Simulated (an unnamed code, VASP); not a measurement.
# BaTe: VASP beside the unnamed code

```
Ba Te
1.0
     0.00000    3.36391    3.36391
     3.36391    0.00000    3.36391
     3.36391    3.36391    0.00000
Ba Te
1 1
Direct
  0.00000 0.00000 0.00000
  0.50000 0.50000 0.50000
```

Alike in both runs: task single point; functional HSE06; k mesh 4 × 4 × 4; occupations fermi-dirac, width 0.05 eV; no spin polarisation.

```csv
,VASP,unnamed code
version,VASP 6.6.1,unnamed code
potentials or method,"VASP PAW PBE potentials, release 64 (Ba_sv, Te)",unnamed-code PAW
plane-wave cutoff (eV),520,420
valence electrons in the cell,16,26
```

VASP gave:

```
gap on the k mesh at the Fermi level (eV) : 1.91
least direct gap on the mesh (eV)         : 2.33
pressure (GPa)                            : 6.1
```

Q: Estimate the unnamed code's values.

A: gap on the k mesh at the Fermi level (eV): 1.99; least direct gap on the mesh (eV): 2.38; pressure (GPa): 5.7.

VASP's potentials hold 16 valence electrons a cell and the unnamed code's 26, so a difference there can come from the potentials and not from the codes.

Neither program's run includes spin-orbit coupling.

Run times:

|  | VASP | unnamed code |
| --- | --- | --- |
| wall time | not given | 23 s |
| run on | 1 core | 2 threads |
| processor | Intel Xeon Platinum 8375C (Ice Lake) | AMD EPYC 7R13 (Zen 3) |
| GPUs | none | 1 NVIDIA H100 GPU |
| launch command | `mpirun -np 1 vasp_std > vasp.out` | not recorded |

Each run was timed once on a shared host, so it is rough. A time includes anything else that the run computed. The unnamed code was a development build. These times show the scale of the cost.
